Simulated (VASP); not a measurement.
# TiC (Fm-3m) in VASP: a series of runs

TiC is run at these levels: PBE; tasks: vibrations by perturbation theory, elastic constants.

Program: VASP 6.6.1. These are calculated values, not measurements. Logs are shortened: lines on timing, memory, paths and dates and some standing lists are left out, and cuts for length are marked.

### 1 The cell of the first run

The structure is cubic, space group Fm-3m (No. 225). Conventional cell: a = 4.226 Å, b = 4.226 Å, c = 4.226 Å, α = 90.00°, β = 90.00°, γ = 90.00°. Within 2.8 Å of Ti (site symmetry m-3m) lie 6 C at 2.11 Å. C (site symmetry m-3m) has 6 Ti at 2.11 Å within 2.8 Å.

### 2 Vibrations by perturbation theory, PBE

The input, INCAR:

```
SYSTEM = TiC
ALGO = Normal
EDIFF = 1E-8
ENCUT = 520
GGA = PE
IBRION = 8
ISIF = 2
ISMEAR = -1
LASPH = .True.
LCHARG = .False.
LREAL = .False.
LWAVE = .False.
NELM = 100
NSW = 1
PREC = Accurate
SIGMA = 0.15
```

The input, KPOINTS:

```
k-points
0
Gamma
  18 18 18
  0 0 0
```

The input, POSCAR:

```
TiC
1.0
    0.0000000000      2.1127688420      2.1127688420
    2.1127688420      0.0000000000      2.1127688420
    2.1127688420      2.1127688420      0.0000000000
Ti C
1 1
Direct
    0.0000000000      0.0000000000      0.0000000000
    0.5000000000      0.5000000000      0.5000000000
```

Potentials or basis: VASP PAW PBE potentials, release 64 (Ti_sv, C).

Launch:

```sh
$ cat potpaw_PBE.64/Ti_sv/POTCAR potpaw_PBE.64/C/POTCAR > POTCAR
$ mpirun -np 1 vasp_std > vasp.out
```

OUTCAR:

```text
SYSTEM = TiC
   EDIFF = 1E-8
   ENCUT = 520
   GGA = PE
   IBRION = 8
   ISIF = 2
   ISMEAR = -1
   LASPH = .True.
   LREAL = .False.
   NELM = 100
   NSW = 1
   PREC = Accurate

 ion  position               nearest neighbor table
   1  0.000  0.000  0.000-   2 2.11   2 2.11   2 2.11   2 2.11   2 2.11   2 2.11
   2  0.500  0.500  0.500-   1 2.11   1 2.11   1 2.11   1 2.11   1 2.11   1 2.11

  LATTYP: Found a face centered cubic cell.
 ALAT       =     4.2255376840

  Lattice vectors:

 A1 = (   0.0000000000,   2.1127688420,   2.1127688420)
 A2 = (   2.1127688420,   0.0000000000,   2.1127688420)
 A3 = (   2.1127688420,   2.1127688420,   0.0000000000)

Analysis of symmetry for initial positions (statically):
=====================================================================
 Subroutine PRICEL returns:
 Original cell was already a primitive cell.

 Routine SETGRP: Setting up the symmetry group for a
 face centered cubic supercell.

 Subroutine GETGRP returns: Found 48 space group operations
 (whereof 48 operations were pure point group operations)
 out of a pool of 48 trial point group operations.

The static configuration has the point symmetry O_h .

Analysis of symmetry for dynamics (positions and initial velocities):
=====================================================================
 Subroutine PRICEL returns:
 Original cell was already a primitive cell.

 Routine SETGRP: Setting up the symmetry group for a
 face centered cubic supercell.

 Subroutine GETGRP returns: Found 48 space group operations
 (whereof 48 operations were pure point group operations)
 out of a pool of 48 trial point group operations.

The dynamic configuration has the point symmetry O_h .

 Subroutine INISYM returns: Found 48 space group operations
 (whereof 48 operations are pure point group operations),
 and found     1 'primitive' translations

----------------------------------------------------------------------------------------

                                     Primitive cell

  volume of cell :      18.8619

  direct lattice vectors                    reciprocal lattice vectors
     0.000000000  2.112768842  2.112768842    -0.236656273  0.236656273  0.236656273
     2.112768842  0.000000000  2.112768842     0.236656273 -0.236656273  0.236656273
     2.112768842  2.112768842  0.000000000     0.236656273  0.236656273 -0.236656273

  length of vectors
     2.987906351  2.987906351  2.987906351     0.409900689  0.409900689  0.409900689

  position of ions in fractional coordinates (direct lattice)
     0.000000000  0.000000000  0.000000000
     0.500000000  0.500000000  0.500000000

  ion indices of the primitive-cell ions
   primitive index   ion index
                 1           1
                 2           2

----------------------------------------------------------------------------------------

 KPOINTS: k-points

Automatic generation of k-mesh.
 Grid dimensions read from file:
 generate k-points for:   18   18   18

 Generating k-lattice:

  Cartesian coordinates                     Fractional coordinates (reciprocal lattice)
    -0.013147571  0.013147571  0.013147571     0.055555556  0.000000000  0.000000000
     0.013147571 -0.013147571  0.013147571     0.000000000  0.055555556  0.000000000
     0.013147571  0.013147571 -0.013147571     0.000000000  0.000000000  0.055555556

  Length of vectors
     0.022772260  0.022772260  0.022772260

  Shift w.r.t. Gamma in fractional coordinates (k-lattice)
[... 83 lines left out ...]
 non-spin polarized calculation
  energy-cutoff  :      520.00
  volume of cell :       18.86
 maximum number of plane-waves:       531
 NGX is ok and might be reduce to    24
   NGX = 11   NGY = 11   NGZ = 11

--------------------------------------- Ionic step        1  -------------------------------------------

 number of electron      16.0000000 magnetization

 Free energy of the ion-electron system (eV)
  ---------------------------------------------------
  ext. energy  EPLUGINS =         0.00000000
  ---------------------------------------------------
  free energy    TOTEN  =       -18.62291509 eV

  energy without entropy =      -18.59979572  energy(sigma->0) =      -18.61135541

 E-fermi :  10.3089     XC(G=0): -13.0873

 val. band max:       10.2779375897   @ k =   0.4444   0.4444   0.0000
 cond. band min:      10.3402725120   @ k =   0.5000   0.5000   0.0000
 fundamental gap:      0.0623349223
 Fermi energy:        10.3089147895

 k-point     1 :       0.0000    0.0000    0.0000
  band No.  band energies     occupation
      1     -46.0625      2.00000
      2     -22.0411      2.00000
      3     -22.0411      2.00000
      4     -22.0411      2.00000
      5      -2.4340      2.00000
      6      11.0275      0.01648
      7      11.0275      0.01648
      8      11.0275      0.01648
      9      12.0813      0.00001
     10      12.0813      0.00001
     11      12.0813      0.00001
     12      12.1850      0.00001
[... 331 lines left out ...]
 k-point    24 :      -0.2222    0.0556    0.0000
  band No.  band energies     occupation
      1     -46.0128      2.00000
      2     -22.3574      2.00000
      3     -22.0926      2.00000
      4     -22.0612      2.00000
      5      -1.0485      2.00000
      6       7.5206      2.00000
      7       8.3923      1.99999
      8       8.6562      1.99997
      9      11.9522      0.00003
     10      12.4123      0.00000
     11      13.4817      0.00000
     12      15.9172      0.00000

 [... further k-points ...]

------------------------ aborting loop because EDIFF is reached ----------------------------------------

  FORCE on cell =-STRESS in cart. coord.  units (eV):
  Direction    XX          YY          ZZ          XY          YZ          ZX
  --------------------------------------------------------------------------------------
  -------------------------------------------------------------------------------------
  Total        2.6079015      2.6079015      2.6079015      0.0000000      0.0000000      0.0000000
  in kB      221.5214643    221.5214643    221.5214643      0.0000000      0.0000000      0.0000000
  external PRESSURE =     221.5214643 kB  Pullay stress =       0.0000000 kB

 VOLUME and BASIS-vectors are now :
 -----------------------------------------------------------------------------
  energy-cutoff  :      520.00
  volume of cell :       18.86
      direct lattice vectors                 reciprocal lattice vectors
     0.000000000  2.112768842  2.112768842    -0.236656273  0.236656273  0.236656273
     2.112768842  0.000000000  2.112768842     0.236656273 -0.236656273  0.236656273
     2.112768842  2.112768842  0.000000000     0.236656273  0.236656273 -0.236656273

 POSITION                                       TOTAL-FORCE (eV/Angst)
 -----------------------------------------------------------------------------------
      0.00000      0.00000      0.00000        -0.000000      0.000000      0.000000
      2.11277      2.11277      2.11277         0.000000     -0.000000     -0.000000
 -----------------------------------------------------------------------------------
    total drift:                                0.000000     -0.000000     -0.000000

  FREE ENERGIE OF THE ION-ELECTRON SYSTEM (eV)
  ---------------------------------------------------
  free  energy   TOTEN  =       -18.6229150915 eV

  energy  without entropy=      -18.5997957186  energy(sigma->0) =      -18.61135541

[... ionic steps 2 to 3 ...]

--------------------------------------- Ionic step        4  -------------------------------------------

------------------------ aborting loop because EDIFF is reached ----------------------------------------

[... ionic steps 5 to 6 ...]

--------------------------------------- Ionic step        7  -------------------------------------------

 Free energy of the ion-electron system (eV)
  ---------------------------------------------------
  ---------------------------------------------------
  free energy    TOTEN  =        -0.12019122 eV

  energy without entropy =       -0.12019122

------------------------ aborting loop because EDIFF is reached ----------------------------------------

 INTERNAL STRAIN TENSOR  FOR ION    2  DIRECTION 1   (eV/Angst):
 -----------------------------------------------------------------------------
    -0.00550 -0.00000  0.00000
    -0.00000  0.00197 -0.00000
     0.00000 -0.00000  0.00197

 INTERNAL STRAIN TENSOR FOR ION    2 for displacements in x,y,z  (eV/Angst):
          X           Y           Z          XY          YZ          ZX
  --------------------------------------------------------------------------------
  x     0.00000     0.00000     0.00000     0.00000     0.00000     0.00000
  y     0.00000     0.00000     0.00000     0.00000     0.00000     0.00000
  z     0.00000     0.00000     0.00000     0.00000     0.00000     0.00000

 SECOND DERIVATIVES (NOT SYMMETRIZED)
 ------------------------------------
               1X          1Y          1Z          2X          2Y          2Z
  1X   -12.327016    0.000000    0.000000   12.327016    0.000000    0.000000
  1Y     0.000000  -12.327016    0.000000    0.000000   12.327016    0.000000
  1Z     0.000000    0.000000  -12.327016    0.000000    0.000000   12.327016
  2X    12.283710    0.000000    0.000000  -12.283710    0.000000    0.000000
  2Y     0.000000   12.283710    0.000000    0.000000  -12.283710    0.000000
  2Z     0.000000    0.000000   12.283710    0.000000    0.000000  -12.283710

 Eigenvectors and eigenvalues of the dynamical matrix
 ----------------------------------------------------

   1 f  =   17.688183 THz   111.138131 2PiTHz  590.014273 cm-1    73.152414 meV
             X         Y         Z           dx          dy          dz
      0.000000  0.000000  0.000000    -0.448456    0.000000    0.000000
      2.112769  2.112769  2.112769     0.893805    0.000000    0.000000
[... 21 lines left out ...]
   6 f/i=    0.012476 THz     0.078388 2PiTHz    0.416148 cm-1     0.051596 meV
             X         Y         Z           dx          dy          dz
      0.000000  0.000000  0.000000    -0.893805    0.000000    0.000000
      2.112769  2.112769  2.112769    -0.448456    0.000000    0.000000

--------------------------------------------------------------------------------------------------------

 ELASTIC MODULI CONTR FROM IONIC RELAXATION (kBar)
 Direction    XX          YY          ZZ          XY          YZ          ZX
 --------------------------------------------------------------------------------
 XX           0.0000      0.0000      0.0000      0.0000      0.0000      0.0000
 YY           0.0000      0.0000      0.0000      0.0000      0.0000      0.0000
 ZZ           0.0000      0.0000      0.0000      0.0000      0.0000      0.0000
 XY           0.0000      0.0000      0.0000      0.0000      0.0000      0.0000
 YZ           0.0000      0.0000      0.0000      0.0000      0.0000      0.0000
 ZX           0.0000      0.0000      0.0000      0.0000      0.0000      0.0000
 --------------------------------------------------------------------------------
```

Wall time 6.2 min (1 thread of AMD EPYC 9R45 (Zen 5), shared host); peak memory 0.33 GiB.

Results:

| Item | Value |
| --- | --- |
| Highest phonon frequency at Γ, LO-TO splitting left out | 590 cm⁻¹ |

Phonon frequencies in cm⁻¹ (negative: imaginary):
```
              q point        frequencies
(0.000, 0.000, 0.000)  0 0 0 590 590 590
```

Caveat: the cell wasn't relaxed at this level first, which shifts response properties.

### 3 Elastic constants, PBE

This run uses another cell than the first one, of 9.77 Å³/atom, 1.036 times its volume.

The input, INCAR:

```
  PREC = Accurate
  ENCUT = 600
  EDIFF = 1E-8
  ISMEAR = -1
  SIGMA = 0.15
  LREAL = F
  LASPH = T
  NELM = 60
  ALGO = Normal
  ISIF = 3
  LWAVE = F
  LCHARG = F
  GGA = PE
  NBANDS = 15
  IBRION = 6
  NFREE = 2
  POTIM = 0.015
  NSW = 1
```

The input, KPOINTS:

```
Automatic mesh
0
Gamma
  16 16 16
```

The input, POSCAR:

```
TiC
1.0
    0.0000000000      2.1376040173      2.1376040173
    2.1376040173      0.0000000000      2.1376040173
    2.1376040173      2.1376040173      0.0000000000
Ti C
1 1
Direct
    0.0000000000      0.0000000000      0.0000000000
    0.5000000000      0.5000000000      0.5000000000
```

Potentials or basis: VASP PAW PBE potentials, release 64 (Ti_sv, C).

Launch:

```sh
$ cat potpaw_PBE.64/Ti_sv/POTCAR potpaw_PBE.64/C/POTCAR > POTCAR
$ mpirun -np 1 vasp_std > vasp.out
```

It took 28 min on 1 thread of AMD EPYC 9R45 (Zen 5), shared host; peak memory 0.68 GiB.

Results (log left out):

```
Elastic constants C11, C12, C44                         : 605, 136, 176 GPa
Voigt bulk modulus                                      : 292 GPa
Highest phonon frequency at Γ, LO-TO splitting left out : 555 cm⁻¹
```

Phonon frequencies in cm⁻¹ (negative: imaginary):
```
              q point        frequencies
(0.000, 0.000, 0.000)  0 0 0 555 555 555
```

Elastic tensor in Voigt notation (GPa, in the Cartesian axes of the cell as first typed):
```
605 136 136   0   0   0
136 605 136   0   0   0
136 136 605   0   0   0
  0   0   0 176   0   0
  0   0   0   0 176   0
  0   0   0   0   0 176
```

Clamped-ion elastic tensor (GPa):
```
605 136 136   0   0   0
136 605 136   0   0   0
136 136 605   0   0   0
  0   0   0 176   0   0
  0   0   0   0 176   0
  0   0   0   0   0 176
```

Pressure term: the cell is under a pressure of 11.1 GPa, the mean of the first three numbers on the first "in kB" line of OUTCAR. That line isn't among those quoted here. VASP's IBRION = 6 tables leave the pressure out of the nine constants of the upper-left block (C11, C12, …, C33). This is a convention, and it matters only for a stressed cell: the moduli and the test of stability need the slopes of stress against strain, which include it. So 11.1 GPa was added to those nine, and the others, such as C44, are unchanged. That makes C11 605 GPa in place of 594, and the Voigt bulk modulus 292 GPa in place of 281.

Caveat: the cell is under stress, which shifts elastic constants.
